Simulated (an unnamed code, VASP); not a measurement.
**Cu in VASP and in the unnamed code**

```
Cu
1.0
     1.26720   -4.13543    0.00000
     1.26720    4.13543    0.00000
     0.00000    0.00000    2.27746
Cu
2
Direct
  0.13387 0.86613 0.25000
  0.86613 0.13387 0.75000
```

Change from the starting cell: strain +0.040 along x and y, -0.080 along z, atoms carried along.

Alike in both runs: task single point; functional PBEsol; k mesh 20 × 20 × 20; occupations gaussian, width 0.15 eV; no spin polarisation.

|  | VASP | unnamed code |
| --- | --- | --- |
| version | VASP 6.6.1 | unnamed code |
| potentials or method | VASP PAW PBE potentials, release 64 (Cu) | scalar-relativistic, plane waves, PAW |
| plane-wave cutoff (eV) | 520 | 420 |
| valence electrons in the cell | 22 | 38 |

VASP gave:

| Property | Result |
| --- | --- |
| gap on the k mesh at the Fermi level (eV) | none |
| pressure (GPa) | 4.0 |
| traceless stress, the component that is largest in VASP (GPa) | 22.11 |
| rms of the force components (eV/Å) | 0.026 |

Question: Which values does the unnamed code return?

Answer: gap on the k mesh at the Fermi level (eV): none; pressure (GPa): 3.1; traceless stress, the component that is largest in VASP (GPa): 22.11; rms of the force components (eV/Å): 0.028.

VASP's potentials were made for PBE, not for PBEsol. Atom by atom the forces differ by 0.002 eV/Å (rms over components). A gap of «none» marks a metal or a gap that the smearing closes. VASP's potentials hold 22 valence electrons a cell and the unnamed code's 38, so a difference there can come from the potentials and not from the codes.

Time and hardware:

- unnamed code: 38 s of wall time on 1 thread of an Intel Xeon at 2.7 GHz, started by `dft run input.yaml --threads 1 --pin off --max-ram 2560MiB --backend cpu --events-out ev --progress --plain --runs-dir out`.

Each run was timed once on a shared host, so it is rough. A run may also have computed things that aren't shown. The unnamed code was a development build.
